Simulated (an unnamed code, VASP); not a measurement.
**C: VASP beside the unnamed code**

```
C
1.0
     2.31264    0.00000    0.00000
     0.00000    3.97221    0.00000
     0.00000    0.00000    4.18720
C
8
Direct
  0.14397 0.56296 0.15908
  0.14397 0.93704 0.65908
  0.64397 0.06296 0.84092
  0.35603 0.93704 0.15908
  0.85603 0.06296 0.34092
  0.85603 0.43704 0.84092
  0.64397 0.43704 0.34092
  0.35603 0.56296 0.65908
```

Alike in both runs: task relaxation of cell and atoms; functional PBE; k mesh 8 × 4 × 4; occupations gaussian, width 0.1 eV; no spin polarisation.

|  | VASP | unnamed code |
| --- | --- | --- |
| version | VASP 6.6.1 | unnamed code |
| potentials or method | VASP PAW PBE potentials, release 64 (C), cutoff 600 eV | scalar-relativistic, plane waves, PAW |
| valence electrons in the cell | 32 | 32 |

VASP gave:

| Quantity | Value |
| --- | --- |
| relaxed volume (Å³/atom) | 7.71 |
| relaxed cell length with the largest relative difference (Å) | 5.866 |

Task: What did the unnamed code give for the same quantities?

Result: Relaxed volume (Å³/atom): 10.56; relaxed cell length with the largest relative difference (Å): 8.013.

One of these differences is far larger than is usual between the two programs; its cause wasn't traced.

The k mesh is coarse, so the values compare programs but aren't converged. Noted on VASP's run: the volume moved by over 15 %.

Cost of the runs:

- unnamed code: 130 s of wall time on 1 thread of an Arm Neoverse V1, started by `dft run input.yaml --threads 1 --pin off --max-ram 2560MiB --backend cpu --events-out ev --progress --plain --runs-dir out`.

Each time is that of a single run on a host shared with other jobs, which can slow it. The unnamed code's time covers its whole relaxation, of 35 steps. The unnamed code was a development build. These times show the scale of the cost.
